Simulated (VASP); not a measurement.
# BN (Cmcm) in VASP: a series of runs

BN is run at these levels: r2SCAN, PBE; tasks: single point.

All numbers are computed with VASP 6.6.1; they aren't measurements. Logs are shortened: lines on timing, memory, paths and dates and some standing lists are left out, and cuts for length are marked.

## (1) The cell of the first run

The typed cell holds 4 atoms: a = 2.488 Å, b = 2.488 Å, c = 6.495 Å, α = 90.00°, β = 90.00°, γ = 120.00°.

## (2) Single point, r2SCAN

POSCAR reads:

```
BN
1.0
    2.4883437603      0.0000000000      0.0000000000
   -1.2441718801      2.1549689098      0.0000000000
    0.0000000000      0.0000000000      6.4954828800
B N
2 2
Direct
    0.3335905393      0.6664094607      0.2500000000
    0.6664094607      0.3335905393      0.7500000000
    0.3342207759      0.6657792241      0.7500000000
    0.6657792241      0.3342207759      0.2500000000
```

INCAR.step1 reads:

```
SYSTEM = BN
PREC     = Accurate       ! precision mode
ENCUT    = 660            ! plane-wave cutoff, eV
ISMEAR   = -1             ! smearing method
SIGMA    = 0.01           ! smearing width, eV
LREAL    = .FALSE.        ! projectors in reciprocal space
LASPH    = .TRUE.         ! aspherical terms in the spheres
NELM     = 120            ! most SCF steps
NBANDS   = 16             ! bands
ISYM     = 0            
GGA      = PE             ! functional
ALGO     = Normal         ! electronic algorithm
EDIFF    = 1E-5           ! SCF threshold, eV
LWAVE    = .TRUE.         ! write WAVECAR
LCHARG   = .FALSE.        ! write CHGCAR
GGA_COMPAT= .FALSE.
```

INCAR.step2 reads:

```
SYSTEM = BN
PREC     = Accurate       ! precision mode
ENCUT    = 660            ! plane-wave cutoff, eV
EDIFF    = 1E-6           ! SCF threshold, eV
ISMEAR   = -1             ! smearing method
SIGMA    = 0.01           ! smearing width, eV
LREAL    = .FALSE.        ! projectors in reciprocal space
LASPH    = .TRUE.         ! aspherical terms in the spheres
NELM     = 120            ! most SCF steps
ALGO     = Normal         ! electronic algorithm
ISIF     = 2              ! what is computed and relaxed
LWAVE    = .FALSE.        ! write WAVECAR
LCHARG   = .TRUE.         ! write CHGCAR
METAGGA  = R2SCAN         ! meta-GGA
LMIXTAU  = .TRUE.       
LELF     = .TRUE.         ! ELF
LVHAR    = .TRUE.       
NBANDS   = 16             ! bands
ISYM     = 0            
ISTART   = 1            
GGA_COMPAT= .FALSE.
```

KPOINTS reads:

```
Automatic mesh
0
Gamma
  3 3 1
  0.25 0.25 0.25
```

Potentials or basis: VASP PAW PBE potentials, release 64 (B, N).

On the command line:

```sh
cat potpaw_PBE.64/B/POTCAR potpaw_PBE.64/N/POTCAR > POTCAR
cp INCAR.step1 INCAR
mpirun -np 1 vasp_std > vasp.out
cp INCAR.step2 INCAR
mpirun -np 1 vasp_std > vasp.out
```

OUTCAR:

```text
SYSTEM = BN
   PREC = Accurate
   ENCUT = 660
   EDIFF = 1E-6
   ISMEAR = -1
   LREAL = .FALSE.
   LASPH = .TRUE.
   NELM = 120
   ISIF = 2
   METAGGA = R2SCAN
   ISYM = 0
   ISTART = 1

 ion  position               nearest neighbor table
   1  0.334  0.666  0.250-   4 1.43   4 1.44   4 1.44
   2  0.666  0.334  0.750-   3 1.43   3 1.44   3 1.44
   3  0.334  0.666  0.750-   2 1.43   2 1.44   2 1.44
   4  0.666  0.334  0.250-   1 1.43   1 1.44   1 1.44

IMPORTANT INFORMATION: All symmetrisations will be switched off!
NOSYMM: (Re-)initialisation of all symmetry stuff for point group C_1.

----------------------------------------------------------------------------------------

                                     Primitive cell

  volume of cell :      34.8308

  direct lattice vectors                    reciprocal lattice vectors
     2.488343760  0.000000000  0.000000000     0.401873735  0.232021909  0.000000000
    -1.244171880  2.154968910  0.000000000     0.000000000  0.464043818  0.000000000
     0.000000000  0.000000000  6.495482880     0.000000000  0.000000000  0.153953142

  length of vectors
     2.488343760  2.488343760  6.495482880     0.464043818  0.464043818  0.153953142

  position of ions in fractional coordinates (direct lattice)
     0.333590539  0.666409461  0.250000000
     0.666409461  0.333590539  0.750000000
     0.334220776  0.665779224  0.750000000
     0.665779224  0.334220776  0.250000000

  ion indices of the primitive-cell ions
   primitive index   ion index
                 1           1
                 2           2
                 3           3
                 4           4

----------------------------------------------------------------------------------------

 KPOINTS: Automatic mesh

Automatic generation of k-mesh.
 Grid dimensions read from file:
 generate k-points for:    3    3    1

 Generating k-lattice:

  Cartesian coordinates                     Fractional coordinates (reciprocal lattice)
     0.133957912  0.077340636  0.000000000     0.333333333 -0.000000000  0.000000000
     0.000000000  0.154681273  0.000000000     0.000000000  0.333333333  0.000000000
     0.000000000  0.000000000  0.153953142     0.000000000  0.000000000  1.000000000

  Length of vectors
     0.154681273  0.154681273  0.153953142

  Shift w.r.t. Gamma in fractional coordinates (k-lattice)
     0.250000000  0.250000000  0.250000000

 Subroutine IBZKPT returns following result:
 ===========================================

 Found     54 irreducible k-points:

 Following reciprocal coordinates:
            Coordinates               Weight
  0.083333  0.083333  0.250000      2.000000
 -0.083333  0.166667  0.250000      2.000000
 -0.166667  0.083333  0.250000      2.000000
 -0.083333 -0.083333  0.250000      2.000000
  0.083333 -0.166667  0.250000      2.000000
  0.166667 -0.083333  0.250000      2.000000
[... 16 lines left out ...]
  0.083333  0.166667  0.250000      2.000000
 -0.166667  0.250000  0.250000      2.000000
 [... further k-points ...]
   k-points           NKPTS =     54   k-points in BZ     NKDIM =     54   number of bands    NBANDS=     16
   number of dos      NEDOS =    301   number of ions     NIONS =      4
   total plane-waves  NPLWV =  31104
   dimension x,y,z NGX =    24 NGY =   24 NGZ =   54
   dimension x,y,z NGXF=    48 NGYF=   48 NGZF=  108
   ions per type =               2   2
   NGX,Y,Z   is equivalent  to a cutoff of  16.03, 16.03, 13.82 a.u.
   NGXF,Y,Z  is equivalent  to a cutoff of  32.07, 32.07, 27.64 a.u.
 SYSTEM =  BN
   PREC   = accura    normal or accurate (medium, high low for compatibility)
   ISTART =      1    job   : 0-new  1-cont  2-samecut
   ICHARG =      0    charge: 1-file 2-atom 10-const
   ISPIN  =      1    spin polarized calculation?
   LNONCOLLINEAR =      F non collinear calculations
   LSORBIT =      F    spin-orbit coupling
   LASPH  =      T    aspherical Exc in radial PAW
   ENCUT  =  660.0 eV  48.51 Ry    6.96 a.u.   5.21  5.21 13.61*2*pi/ulx,y,z
   NELM   =    120;   NELMIN=  2; NELMDL=  0     # of ELM steps
   EDIFF  = 0.1E-05   stopping-criterion for ELM
   LREAL  =      F    real-space projection
   EDIFFG = 0.1E-04   stopping-criterion for IOM
   NSW    =      0    number of steps for IOM
   IBRION =     -1    ionic relax: 0-MD 1-quasi-New 2-CG
   NFREE  =      0    steps in history (QN), initial steepest desc. (CG)
   ISIF   =      2    stress and relaxation
   ISYM   =      0    0-nonsym 1-usesym 2-fastsym
   POTIM  = 0.5000    time-step for ionic-motion
   TEBEG  =    0.0;   TEEND  =   0.0 temperature during run
   PSTRESS=    0.0 pullay stress
   NELECT =      16.0000    total number of electrons
   NUPDOWN=      -1.0000    fix difference up-down
   EMIN   =  10.00;   EMAX   =-10.00  energy-range for DOS
   EFERMI =   0.00;   METHOD = LEGACY
   ISMEAR =    -1;   SIGMA  =   0.01  broadening in eV -4-tet -1-fermi 0-gaus
   EFERMI_NEDOS =   21; number of points for ismear=-14 and -15
   IALGO  =     38    algorithm
   IMIX   =      4    mixing-type and parameters
     AMIX     =   0.40;   BMIX     =  1.00
     AMIX_MAG =   1.60;   BMIX_MAG =  1.00
  volume/ion in A,a.u.               =       8.71        58.76
  Fermi-wavevector in a.u.,A,eV,Ry     =   1.263166  2.387038 21.709310  1.595589
  Thomas-Fermi vector in A             =   2.396537
   LORBIT       =      0    0 simple, 1 ext, 2 COOP (PROOUT), +10 PAW based schemes
   METAGGA = R2SCAN    functional components
   LHFCALC =     F    Hartree Fock is set to
   AEXX    =    0.0000 exact exchange contribution
   IVDW    =     0    specifies the selected vdW correction
   LEPSILON=     F    determine dielectric tensor
   LRPA    =     F    only Hartree local field effects (RPA)
 non-spin polarized calculation
  energy-cutoff  :      660.00
  volume of cell :       34.83
 maximum number of plane-waves:      1348
 NGX is ok and might be reduce to    24

 number of electron      15.9999997 magnetization

 Free energy of the ion-electron system (eV)
  ---------------------------------------------------
  ext. energy  EPLUGINS =         0.00000000
  ---------------------------------------------------
  free energy    TOTEN  =       -38.64010685 eV

[... 19 lines left out ...]
     16      17.0899      0.00000

 k-point     2 :      -0.0833    0.1667    0.2500
  band No.  band energies     occupation
      1     -16.1937      2.00000
      2     -15.9638      2.00000
      3      -3.4236      2.00000
      4      -1.7943      2.00000
      5      -0.6452      2.00000
      6      -0.6130      2.00000
[... 8 lines left out ...]
     15      16.4045      0.00000
     16      17.0603      0.00000

 k-point     3 :      -0.1667    0.0833    0.2500
  band No.  band energies     occupation
      1     -16.1937      2.00000
      2     -15.9638      2.00000
      3      -3.4236      2.00000
      4      -1.7943      2.00000
      5      -0.6452      2.00000
      6      -0.6130      2.00000
[... 8 lines left out ...]
     15      16.4045      0.00000
     16      17.0603      0.00000

 k-point     4 :      -0.0833   -0.0833    0.2500
  band No.  band energies     occupation
      1     -16.1927      2.00000
      2     -15.9627      2.00000
      3      -3.4247      2.00000
      4      -1.7951      2.00000
      5      -0.5757      2.00000
      6      -0.5475      2.00000
[... 8 lines left out ...]
     15      16.5548      0.00000
     16      17.0899      0.00000

 k-point     5 :       0.0833   -0.1667    0.2500
  band No.  band energies     occupation
      1     -16.1937      2.00000
      2     -15.9638      2.00000
      3      -3.4236      2.00000
      4      -1.7943      2.00000
      5      -0.6452      2.00000
      6      -0.6130      2.00000
[... 8 lines left out ...]
     15      16.4045      0.00000
     16      17.0603      0.00000

 k-point     6 :       0.1667   -0.0833    0.2500
  band No.  band energies     occupation
      1     -16.1937      2.00000
      2     -15.9638      2.00000
      3      -3.4236      2.00000
      4      -1.7943      2.00000
      5      -0.6452      2.00000
      6      -0.6130      2.00000
[... 8 lines left out ...]
     15      16.4045      0.00000
     16      17.0603      0.00000

 k-point     7 :       0.4167    0.0833    0.2500
  band No.  band energies     occupation
      1     -13.3282      2.00000
      2     -13.2469      2.00000
      3      -6.8222      2.00000
      4      -6.7582      2.00000
      5      -2.4363      2.00000
      6      -2.3753      2.00000
[... 8 lines left out ...]
     15      18.7303      0.00000
     16      21.9497      0.00000

 k-point     8 :      -0.0833    0.5000    0.2500
  band No.  band energies     occupation
      1     -13.3291      2.00000
      2     -13.2479      2.00000
      3      -6.8216      2.00000
      4      -6.7577      2.00000
      5      -2.4357      2.00000
      6      -2.3746      2.00000
[... 8 lines left out ...]
     15      18.7294      0.00000
     16      21.9404      0.00000

 k-point     9 :       0.5000    0.4167    0.2500
  band No.  band energies     occupation
      1     -13.3377      2.00000
      2     -13.2587      2.00000
      3      -6.8366      2.00000
      4      -6.7772      2.00000
      5      -2.3911      2.00000
      6      -2.3296      2.00000
[... 8 lines left out ...]
     15      18.7374      0.00000
     16      21.9715      0.00000
[... 172 lines left out ...]
 k-point    19 :      -0.2500    0.0833    0.2500
  band No.  band energies     occupation
      1     -15.6460      2.00000
      2     -15.4315      2.00000
      3      -2.6931      2.00000
      4      -2.1982      2.00000
      5      -2.1744      2.00000
      6      -1.0771      2.00000
[... 8 lines left out ...]
     15      17.9784      0.00000
     16      18.2926      0.00000

 k-point    20 :      -0.0833   -0.1667    0.2500
  band No.  band energies     occupation
      1     -15.6445      2.00000
      2     -15.4298      2.00000
      3      -2.6933      2.00000
      4      -2.1736      2.00000
      5      -2.1492      2.00000
      6      -1.0804      2.00000
[... 8 lines left out ...]
     15      18.0913      0.00000
     16      18.3700      0.00000

 k-point    21 :       0.1667   -0.2500    0.2500
  band No.  band energies     occupation
      1     -15.6471      2.00000
      2     -15.4326      2.00000
      3      -2.6936      2.00000
      4      -2.2260      2.00000
      5      -2.2040      2.00000
      6      -1.0756      2.00000
[... 8 lines left out ...]
     15      17.9423      0.00000
     16      18.2689      0.00000

 k-point    22 :       0.2500   -0.0833    0.2500
  band No.  band energies     occupation
      1     -15.6460      2.00000
      2     -15.4315      2.00000
      3      -2.6931      2.00000
      4      -2.1982      2.00000
      5      -2.1744      2.00000
      6      -1.0771      2.00000
[... 8 lines left out ...]
     15      17.9784      0.00000
     16      18.2926      0.00000

 k-point    23 :       0.0833    0.1667    0.2500
  band No.  band energies     occupation
      1     -15.6445      2.00000
      2     -15.4298      2.00000
      3      -2.6933      2.00000
      4      -2.1736      2.00000
      5      -2.1492      2.00000
      6      -1.0804      2.00000
[... 8 lines left out ...]
     15      18.0913      0.00000
     16      18.3700      0.00000

 k-point    24 :      -0.1667    0.2500    0.2500
  band No.  band energies     occupation
      1     -15.6471      2.00000
      2     -15.4326      2.00000
      3      -2.6936      2.00000
      4      -2.2260      2.00000
      5      -2.2040      2.00000
      6      -1.0756      2.00000
[... 8 lines left out ...]
     15      17.9423      0.00000
     16      18.2689      0.00000

 [... further k-points ...]

------------------------ aborting loop because EDIFF is reached ----------------------------------------

  FORCE on cell =-STRESS in cart. coord.  units (eV):
  Direction    XX          YY          ZZ          XY          YZ          ZX
  --------------------------------------------------------------------------------------
  -------------------------------------------------------------------------------------
  Total        1.5762444      1.4400745      0.3255602     -0.1179266     -0.0000000     -0.0000000
  in kB       72.5055617     66.2418889     14.9754217     -5.4244993     -0.0000001     -0.0000003
  external PRESSURE =      51.2409575 kB  Pullay stress =       0.0000000 kB

 VOLUME and BASIS-vectors are now :
 -----------------------------------------------------------------------------
  energy-cutoff  :      660.00
  volume of cell :       34.83
      direct lattice vectors                 reciprocal lattice vectors
     2.488343760  0.000000000  0.000000000     0.401873735  0.232021909  0.000000000
    -1.244171880  2.154968910  0.000000000     0.000000000  0.464043818  0.000000000
     0.000000000  0.000000000  6.495482880     0.000000000  0.000000000  0.153953142

 POSITION                                       TOTAL-FORCE (eV/Angst)
 -----------------------------------------------------------------------------------
      0.00096      1.43609      1.62387        -0.186926      0.107922      0.000000
      1.24321      0.71888      4.87161         0.186926     -0.107922      0.000000
      0.00331      1.43473      4.87161        -0.187299      0.108137      0.000000
      1.24086      0.72024      1.62387         0.187299     -0.108137     -0.000000
 -----------------------------------------------------------------------------------
    total drift:                                0.000000      0.000000     -0.000000

  FREE ENERGIE OF THE ION-ELECTRON SYSTEM (eV)
  ---------------------------------------------------
  free  energy   TOTEN  =       -38.6401068484 eV

  energy  without entropy=      -38.6401068484  energy(sigma->0) =      -38.64010685
```

It took 2.7 min on 1 thread of Intel Xeon 8481C, shared host; peak memory 0.19 GiB.

Results:

* Free energy: -38.6401 eV
* Pressure: 5.1 GPa
* Largest force: 0.216 eV/Å
* Band gap on the k mesh: 5.45 eV

Forces on the atoms (eV/Å):
```
B   -0.187  0.108  0.000
B    0.187 -0.108  0.000
N   -0.187  0.108  0.000
N    0.187 -0.108  0.000
```

Levels at points of the mesh, in eV from the valence-band top:
| k point | band 6 | band 7 | band 8 | band 9 | band 10 | band 11 |
| --- | --- | --- | --- | --- | --- | --- |
| (0.08, 0.08, 0.25) | -2.57 | -1.95 | -1.92 | 7.51 | 10.72 | 12.60 |

Caveat: the stress differs along the axes, from 1 to 7 GPa; the PAW data sets were made with another functional, which shifts forces and pressure a little; a shifted mesh leaves out Γ, where band edges can lie. A k mesh can miss the band edges.

## (3) Single point, PBE

INCAR reads:

```
SYSTEM = BN
  PREC = Accurate
  ENCUT = 600
  EDIFF = 1E-6
  ISMEAR = -1
  SIGMA = 0.01
  LREAL = Auto
  LASPH = .TRUE.
  NELM = 120
  ALGO = Normal
  ISIF = 2
  LWAVE = .FALSE.
  LCHARG = .FALSE.
  GGA = PE
  NBANDS = 96
  GGA_COMPAT = .FALSE.
```

KPOINTS reads:

```
Automatic mesh
0
G
  1 1 1
  0 0 0
```

POSCAR reads:

```
BN
1.0
    7.4650312809      0.0000000000      0.0000000000
   -3.7325156404      6.4649067293      0.0000000000
    0.0000000000      0.0000000000      6.4954828800
B N
18 18
Direct
    0.1111968464      0.2221364869      0.2500000000
    0.2221364869      0.1111968464      0.7500000000
    0.1111968464      0.5554698202      0.2500000000
    0.2221364869      0.4445301798      0.7500000000
    0.1111968464      0.8888031536      0.2500000000
    0.2221364869      0.7778635131      0.7500000000
    0.4445301798      0.2221364869      0.2500000000
    0.5554698202      0.1111968464      0.7500000000
    0.4445301798      0.5554698202      0.2500000000
    0.5554698202      0.4445301798      0.7500000000
    0.4445301798      0.8888031536      0.2500000000
    0.5554698202      0.7778635131      0.7500000000
    0.7778635131      0.2221364869      0.2500000000
    0.8888031536      0.1111968464      0.7500000000
    0.7778635131      0.5554698202      0.2500000000
    0.8888031536      0.4445301798      0.7500000000
    0.7778635131      0.8888031536      0.2500000000
    0.8888031536      0.7778635131      0.7500000000
    0.1114069253      0.2219264080      0.7500000000
    0.2219264080      0.1114069253      0.2500000000
    0.1114069253      0.5552597414      0.7500000000
    0.2219264080      0.4447402586      0.2500000000
    0.1114069253      0.8885930747      0.7500000000
    0.2219264080      0.7780735920      0.2500000000
    0.4447402586      0.2219264080      0.7500000000
    0.5552597414      0.1114069253      0.2500000000
    0.4447402586      0.5552597414      0.7500000000
    0.5552597414      0.4447402586      0.2500000000
    0.4447402586      0.8885930747      0.7500000000
    0.5552597414      0.7780735920      0.2500000000
    0.7780735920      0.2219264080      0.7500000000
    0.8885930747      0.1114069253      0.2500000000
    0.7780735920      0.5552597414      0.7500000000
    0.8885930747      0.4447402586      0.2500000000
    0.7780735920      0.8885930747      0.7500000000
    0.8885930747      0.7780735920      0.2500000000
```

Potentials or basis: VASP PAW PBE potentials, release 64 (B, N).

On the command line:

```sh
cat potpaw_PBE.64/B/POTCAR potpaw_PBE.64/N/POTCAR > POTCAR
mpirun -np 1 vasp_gam > vasp.out
```

Wall time 1.9 min (1 thread of Intel Xeon 8481C, shared host); peak memory 0.42 GiB.

Results (log left out):

| Item | Value |
| --- | --- |
| Free energy | -313.3710 eV |
| Pressure | 9.1 GPa |
| Largest force | 0.221 eV/Å |
| Band gap on the k mesh | 4.97 eV |

Forces in eV/Å, atoms in the order of the input:
```
B   -0.187  0.108  0.000
B    0.187 -0.108  0.000
B   -0.187  0.108  0.000
B    0.187 -0.108  0.000
B   -0.187  0.108  0.000
B    0.187 -0.108  0.000
B   -0.187  0.108  0.000
B    0.187 -0.108  0.000
B   -0.187  0.108  0.000
B    0.187 -0.108  0.000
B   -0.187  0.108  0.000
B    0.187 -0.108  0.000
B   -0.187  0.108  0.000
B    0.187 -0.108  0.000
B   -0.187  0.108  0.000
B    0.187 -0.108  0.000
B   -0.187  0.108  0.000
B    0.187 -0.108  0.000
N   -0.192  0.111  0.000
N    0.192 -0.111  0.000
N   -0.192  0.111  0.000
N    0.192 -0.111  0.000
N   -0.192  0.111  0.000
N    0.192 -0.111  0.000
N   -0.192  0.111  0.000
N    0.192 -0.111  0.000
N   -0.192  0.111  0.000
N    0.192 -0.111  0.000
N   -0.192  0.111  0.000
N    0.192 -0.111  0.000
N   -0.192  0.111  0.000
N    0.192 -0.111  0.000
N   -0.192  0.111  0.000
N    0.192 -0.111  0.000
N   -0.192  0.111  0.000
N    0.192 -0.111  0.000
```

Stress tensor (GPa, compression positive):
```
10.95 -0.53  0.00
-0.53 10.34  0.00
 0.00  0.00  6.04
```

Levels at points of the mesh, in eV from the valence-band top:
| k point | band 68 | band 69 | band 70 | band 71 | band 72 | band 73 | band 74 | band 75 | band 76 | band 77 |
| --- | --- | --- | --- | --- | --- | --- | --- | --- | --- | --- |
| (0.00, 0.00, 0.00) | -1.10 | -0.02 | -0.02 | 0.00 | 0.00 | 4.97 | 4.97 | 5.00 | 5.00 | 5.46 |

Caveat: the k points lie up to 0.97 Å⁻¹ apart; this functional lacks dispersion, which binds layers or chains, so the pressure and a relaxed spacing across them are unreliable.
